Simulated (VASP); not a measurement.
# Fe (Fd-3m) in VASP: further runs, part 2 of 2

VASP 6.6.1. The steps go on from the part before.

## 3. Single point, PBE, collinear spin, ferromagnetic start (12.16 Å³/atom)

This run uses another cell than the first one, of 12.16 Å³/atom.

File INCAR:

```
SYSTEM = Fe
ALGO = Normal ; EDIFF = 1E-6
ENCUT = 520 ; GGA = PE
ISIF = 2 ; ISMEAR = -1
ISPIN = 2 ; LASPH = .TRUE.
LCHARG = .FALSE. ; LMAXMIX = 4
LORBIT = 11 ; LREAL = .FALSE.
LWAVE = .FALSE. ; MAGMOM = 2.5 2.5
NBANDS = 19 ; NELM = 150
PREC = Accurate ; SIGMA = 0.08
```

File KPOINTS:

```
k-points
0
G
  14 14 14
  0 0 0
```

File POSCAR:

```
Fe
1.0
    0.0000000000      2.2994759943      2.2994759943
    2.2994759943      0.0000000000      2.2994759943
    2.2994759943      2.2994759943      0.0000000000
Fe
2
Direct
   -0.1250000000     -0.1250000000     -0.1250000000
    0.1250000000      0.1250000000      0.1250000000
```

Potentials or basis: VASP PAW PBE potentials, release 64 (Fe).

Run with:

```console
$ cat potpaw_PBE.64/Fe/POTCAR > POTCAR
$ mpirun -np 1 vasp_std > vasp.out
```

OUTCAR:

```text
SYSTEM = Fe
   EDIFF = 1E-6
   ENCUT = 520
   GGA = PE
   ISIF = 2
   ISMEAR = -1
   ISPIN = 2
   LASPH = .TRUE.
   LORBIT = 11
   LREAL = .FALSE.
   NELM = 150
   PREC = Accurate

 ion  position               nearest neighbor table
   1  0.875  0.875  0.875-   2 1.99   2 1.99   2 1.99   2 1.99
   2  0.125  0.125  0.125-   1 1.99   1 1.99   1 1.99   1 1.99

  LATTYP: Found a face centered cubic cell.
 ALAT       =     4.5989519886

  Lattice vectors:

 A1 = (   0.0000000000,   2.2994759943,   2.2994759943)
 A2 = (   2.2994759943,   0.0000000000,   2.2994759943)
 A3 = (   2.2994759943,   2.2994759943,   0.0000000000)

Analysis of symmetry for initial positions (statically):
=====================================================================
 Subroutine PRICEL returns:
 Original cell was already a primitive cell.

 Routine SETGRP: Setting up the symmetry group for a
 face centered cubic supercell.

 Subroutine GETGRP returns: Found 48 space group operations
 (whereof 12 operations were pure point group operations)
 out of a pool of 48 trial point group operations.

The static configuration has the point symmetry D_3d.
 The point group associated with its full space group is O_h .

Analysis of symmetry for dynamics (positions and initial velocities):
=====================================================================
 Subroutine PRICEL returns:
 Original cell was already a primitive cell.

 Routine SETGRP: Setting up the symmetry group for a
 face centered cubic supercell.

 Subroutine GETGRP returns: Found 48 space group operations
 (whereof 12 operations were pure point group operations)
 out of a pool of 48 trial point group operations.

The dynamic configuration has the point symmetry D_3d.
 The point group associated with its full space group is O_h .

Analysis of structural, dynamic, and magnetic symmetry:
=====================================================================
 Subroutine PRICEL returns:
 Original cell was already a primitive cell.

 Routine SETGRP: Setting up the symmetry group for a
 face centered cubic supercell.

 Subroutine GETGRP returns: Found 48 space group operations
 (whereof 12 operations were pure point group operations)
 out of a pool of 48 trial point group operations.

The overall configuration has the point symmetry D_3d.
 The point group associated with its full space group is O_h .

 Subroutine INISYM returns: Found 48 space group operations
 (whereof 12 operations are pure point group operations),
 and found     1 'primitive' translations

----------------------------------------------------------------------------------------

                                     Primitive cell

  volume of cell :      24.3174

  direct lattice vectors                    reciprocal lattice vectors
     0.000000000  2.299475994  2.299475994    -0.217440844  0.217440844  0.217440844
     2.299475994  0.000000000  2.299475994     0.217440844 -0.217440844  0.217440844
     2.299475994  2.299475994  0.000000000     0.217440844  0.217440844 -0.217440844

  length of vectors
     3.251950137  3.251950137  3.251950137     0.376618589  0.376618589  0.376618589

  position of ions in fractional coordinates (direct lattice)
     0.875000000  0.875000000  0.875000000
     0.125000000  0.125000000  0.125000000

  ion indices of the primitive-cell ions
   primitive index   ion index
                 1           1
[... 62 lines left out ...]
   NGXF,Y,Z  is equivalent  to a cutoff of  24.54, 24.54, 24.54 a.u.
 SYSTEM =  Fe
   PREC   = accura    normal or accurate (medium, high low for compatibility)
   ISTART =      0    job   : 0-new  1-cont  2-samecut
   ICHARG =      2    charge: 1-file 2-atom 10-const
   ISPIN  =      2    spin polarized calculation?
   LNONCOLLINEAR =      F non collinear calculations
   LSORBIT =      F    spin-orbit coupling
   LASPH  =      T    aspherical Exc in radial PAW
   ENCUT  =  520.0 eV  38.22 Ry    6.18 a.u.   6.05  6.05  6.05*2*pi/ulx,y,z
   NELM   =    150;   NELMIN=  2; NELMDL= -5     # of ELM steps
   EDIFF  = 0.1E-05   stopping-criterion for ELM
   LREAL  =      F    real-space projection
   EDIFFG = 0.1E-04   stopping-criterion for IOM
   NSW    =      0    number of steps for IOM
   IBRION =     -1    ionic relax: 0-MD 1-quasi-New 2-CG
   NFREE  =      0    steps in history (QN), initial steepest desc. (CG)
   ISIF   =      2    stress and relaxation
   ISYM   =      2    0-nonsym 1-usesym 2-fastsym
   POTIM  = 0.5000    time-step for ionic-motion
   TEBEG  =    0.0;   TEEND  =   0.0 temperature during run
   PSTRESS=    0.0 pullay stress
   NELECT =      16.0000    total number of electrons
   NUPDOWN=      -1.0000    fix difference up-down
   EMIN   =  10.00;   EMAX   =-10.00  energy-range for DOS
   EFERMI =   0.00;   METHOD = LEGACY
   ISMEAR =    -1;   SIGMA  =   0.08  broadening in eV -4-tet -1-fermi 0-gaus
   EFERMI_NEDOS =   21; number of points for ismear=-14 and -15
   IALGO  =     38    algorithm
   IMIX   =      4    mixing-type and parameters
     AMIX     =   0.40;   BMIX     =  1.00
     AMIX_MAG =   1.60;   BMIX_MAG =  1.00
  volume/ion in A,a.u.               =      12.16        82.05
  Fermi-wavevector in a.u.,A,eV,Ry     =   1.423888  2.690759 27.585242  2.027458
  Thomas-Fermi vector in A             =   2.544438
   LORBIT       =     11    0 simple, 1 ext, 2 COOP (PROOUT), +10 PAW based schemes
   GGA     = PE    functional components
   LHFCALC =     F    Hartree Fock is set to
   AEXX    =    0.0000 exact exchange contribution
   IVDW    =     0    specifies the selected vdW correction
   LEPSILON=     F    determine dielectric tensor
   LRPA    =     F    only Hartree local field effects (RPA)
 spin polarized calculation
  energy-cutoff  :      520.00
  volume of cell :       24.32
 maximum number of plane-waves:       668
   NGX = 13   NGY = 13   NGZ = 13

 number of electron      16.0000015 magnetization       0.0000095

 number of electron      16.0000015 magnetization      -0.0000577

 Free energy of the ion-electron system (eV)
  ---------------------------------------------------
  ext. energy  EPLUGINS =         0.00000000
  ---------------------------------------------------
  free energy    TOTEN  =       -13.60161261 eV

  energy without entropy =      -13.55930307  energy(sigma->0) =      -13.58045784

 E-fermi :   5.2169     XC(G=0): -12.4329

 val. band max:        5.2008862052   @ k =   0.2857   0.2143   0.0714
 cond. band min:       5.2206786385   @ k =  -0.4286   0.1429   0.0714
 fundamental gap:      0.0197924333
 Fermi energy:         5.2168731807

 spin component 1

 k-point     1 :       0.0000    0.0000    0.0000
  band No.  band energies     occupation
      1      -2.3100      1.00000
      2       1.7266      1.00000
      3       1.7266      1.00000
      4       2.2613      1.00000
      5       2.2613      1.00000
      6       2.2613      1.00000
[... 517 lines left out ...]
     18      25.4215      0.00000
     19      27.9415      0.00000

 [... further k-points ...]

 spin component 2

 k-point     1 :       0.0000    0.0000    0.0000
  band No.  band energies     occupation
      1      -2.3100      1.00000
      2       1.7266      1.00000
      3       1.7266      1.00000
      4       2.2613      1.00000
      5       2.2613      1.00000
      6       2.2613      1.00000
[... 517 lines left out ...]
     18      25.4215      0.00000
     19      27.9415      0.00000

 [... further k-points ...]
[... 5 lines left out ...]
  --------------------------------------------------------------------------------------
  -------------------------------------------------------------------------------------
  Total        5.3984574      5.3984574      5.3984574     -0.0000000      0.0000000     -0.0000000
  in kB      355.6834262    355.6834262    355.6834262     -0.0000000      0.0000000     -0.0000000
  external PRESSURE =     355.6834262 kB  Pullay stress =       0.0000000 kB

 VOLUME and BASIS-vectors are now :
 -----------------------------------------------------------------------------
  energy-cutoff  :      520.00
  volume of cell :       24.32
      direct lattice vectors                 reciprocal lattice vectors
     0.000000000  2.299475994  2.299475994    -0.217440844  0.217440844  0.217440844
     2.299475994  0.000000000  2.299475994     0.217440844 -0.217440844  0.217440844
     2.299475994  2.299475994  0.000000000     0.217440844  0.217440844 -0.217440844

 POSITION                                       TOTAL-FORCE (eV/Angst)
 -----------------------------------------------------------------------------------
      4.02408      4.02408      4.02408        -0.000000      0.000000     -0.000000
      0.57487      0.57487      0.57487         0.000000     -0.000000      0.000000
 -----------------------------------------------------------------------------------
    total drift:                                0.000000      0.000000      0.000000

  FREE ENERGIE OF THE ION-ELECTRON SYSTEM (eV)
  ---------------------------------------------------
  free  energy   TOTEN  =       -13.6016126053 eV

  energy  without entropy=      -13.5593030707  energy(sigma->0) =      -13.58045784

 total charge

# of ion       s       p       d       tot
------------------------------------------
    1        0.652   0.548   6.659   7.858
    2        0.652   0.548   6.659   7.858
--------------------------------------------------
tot          1.304   1.096  13.317  15.717

 magnetization (x)

# of ion       s       p       d       tot
------------------------------------------
    1        0.000   0.000  -0.000  -0.000
    2        0.000   0.000  -0.000  -0.000
--------------------------------------------------
tot          0.000   0.000  -0.000  -0.000
```

It took 75 s on 1 thread of Intel Xeon Platinum 8375C at 2.90GHz (Ice Lake), shared host; peak memory 0.19 GiB.

What came out:

| Quantity | Value |
| --- | --- |
| Free energy | -13.6016 eV |
| Pressure | 35.6 GPa |
| Band gap on the k mesh | zero (filled and empty bands overlap) |
| Net moment | 0.00 μB per cell |
| Valence electrons inside the program's atomic spheres | Fe 7.86 |

Caveat: the cell stands under pressure; the moments typed at the start vanished in this run.

## 4. Single point, PBE, collinear spin, ferromagnetic start (13.32 Å³/atom)

This run uses another cell than the first one, of 13.32 Å³/atom.

File INCAR:

```
ALGO = Normal ; EDIFF = 1E-6
ENCUT = 520 ; GGA = PE
ISIF = 2 ; ISMEAR = -1
ISPIN = 2 ; LASPH = T
LCHARG = T ; LELF = T
LMAXMIX = 4 ; LORBIT = 11
LREAL = F ; LVHAR = T
LWAVE = F ; MAGMOM = 2.5 2.5
NBANDS = 19 ; NELM = 150
PREC = Accurate ; SIGMA = 0.08
```

File KPOINTS:

```
k-points
0
Gamma
  14 14 14
```

File POSCAR:

```
Fe
1.0
    0.0000000000      2.3702731330      2.3702731330
    2.3702731330      0.0000000000      2.3702731330
    2.3702731330      2.3702731330      0.0000000000
Fe
2
Direct
   -0.1250000000     -0.1250000000     -0.1250000000
    0.1250000000      0.1250000000      0.1250000000
```

Run with:

```console
$ cat potpaw_PBE.64/Fe/POTCAR > POTCAR
$ mpirun -np 1 vasp_std > vasp.out
```

Wall time 3 min (1 thread of Intel Xeon Platinum 8375C at 2.90GHz (Ice Lake), shared host); peak memory 0.21 GiB.

It converged, with:

| Quantity | Value |
| --- | --- |
| Free energy | -13.9417 eV |
| Pressure | 13.1 GPa |
| Band gap on the k mesh | zero (filled and empty bands overlap) |
| Net moment | 0.00 μB per cell |
| Valence electrons inside the program's atomic spheres | Fe 7.65 |

Levels at points of the mesh, in eV from the Fermi level:
Spin up:
| k point | band 6 | band 7 | band 8 | band 9 | band 10 | band 11 |
| --- | --- | --- | --- | --- | --- | --- |
| (0.00, 0.00, 0.00) | -2.68 | -0.44 | -0.44 | -0.44 | 1.39 | 1.39 |
| (0.50, 0.00, 0.00) | -2.71 | -1.14 | 0.21 | 0.21 | 1.11 | 1.11 |
| (0.50, 0.50, 0.00) | -1.38 | -0.82 | -0.82 | 1.33 | 1.33 | 2.98 |
Spin down:
```csv
k point,band 4,band 5,band 6,band 7,band 8,band 9,band 10,band 11,band 12,band 13
"(0.00, 0.00, 0.00)",-2.68,-2.68,-2.68,-0.44,-0.44,-0.44,1.39,1.39,15.12,15.12
"(0.50, 0.00, 0.00)",-2.92,-2.71,-2.71,-1.14,0.21,0.21,1.11,1.11,2.77,11.53
"(0.50, 0.50, 0.00)",-2.63,-1.38,-1.38,-0.82,-0.82,1.33,1.33,2.98,2.98,5.73
```

Caveat: the cell stands under pressure; the moments typed at the start vanished in this run.

## 5. Single point, PBE, collinear spin, ferromagnetic start

This run uses another cell than the first one, of 13.32 Å³/atom.

File INCAR:

```
SYSTEM = Fe
PREC     = Accurate       ! precision mode
ENCUT    = 520            ! plane-wave cutoff, eV
EDIFF    = 1E-6           ! SCF threshold, eV
ISMEAR   = -1             ! smearing method
SIGMA    = 0.08           ! smearing width, eV
LREAL    = .FALSE.        ! projectors in reciprocal space
LASPH    = .TRUE.         ! aspherical terms in the spheres
NELM     = 150            ! most SCF steps
ALGO     = Normal         ! electronic algorithm
ISIF     = 2              ! what is computed and relaxed
LWAVE    = .FALSE.        ! write WAVECAR
LCHARG   = .FALSE.        ! write CHGCAR
ISPIN    = 2              ! spin polarisation
MAGMOM   = 2.5 2.5        ! initial moments
LORBIT   = 11             ! projections on sites
LMAXMIX  = 4              ! l up to which the mixer works
GGA      = PE             ! functional
NBANDS   = 19             ! bands
```

File KPOINTS:

```
regular mesh
0
G
  14 14 14
  0 0 0
```

POSCAR is that of step 4.

Run with:

```console
$ cat potpaw_PBE.64/Fe/POTCAR > POTCAR
$ mpirun -np 1 vasp_std > vasp.out
```

It took 2.8 min on 1 thread of Intel Xeon Platinum 8375C at 2.90GHz (Ice Lake), shared host; peak memory 0.22 GiB.

The run converged. Its results:

```yaml
Free_energy: -13.9417 eV
Pressure: 13.1 GPa
Band_gap_on_the_k_mesh: zero (filled and empty bands overlap)
Net_moment: 0.00 μB per cell
Valence_electrons_inside_the_program's_atomic_spheres: Fe 7.65
```

Levels at points of the mesh, in eV from the Fermi level:
Spin up:
```csv
k point,band 5,band 6,band 7,band 8,band 9,band 10,band 11,band 12
"(0.00, 0.00, 0.00)",-2.68,-2.68,-0.44,-0.44,-0.44,1.39,1.39,15.12
"(0.50, 0.00, 0.00)",-2.71,-2.71,-1.14,0.21,0.21,1.11,1.11,2.77
"(0.50, 0.50, 0.00)",-1.38,-1.38,-0.82,-0.82,1.33,1.33,2.98,2.98
```
Spin down:
| k point | band 6 | band 7 | band 8 | band 9 | band 10 | band 11 |
| --- | --- | --- | --- | --- | --- | --- |
| (0.00, 0.00, 0.00) | -2.68 | -0.44 | -0.44 | -0.44 | 1.39 | 1.39 |
| (0.50, 0.00, 0.00) | -2.71 | -1.14 | 0.21 | 0.21 | 1.11 | 1.11 |
| (0.50, 0.50, 0.00) | -1.38 | -0.82 | -0.82 | 1.33 | 1.33 | 2.98 |

Caveat: the cell stands under pressure; the moments typed at the start vanished in this run.

The gap in the log of VASP goes by the Fermi energy; the results here count the filled bands.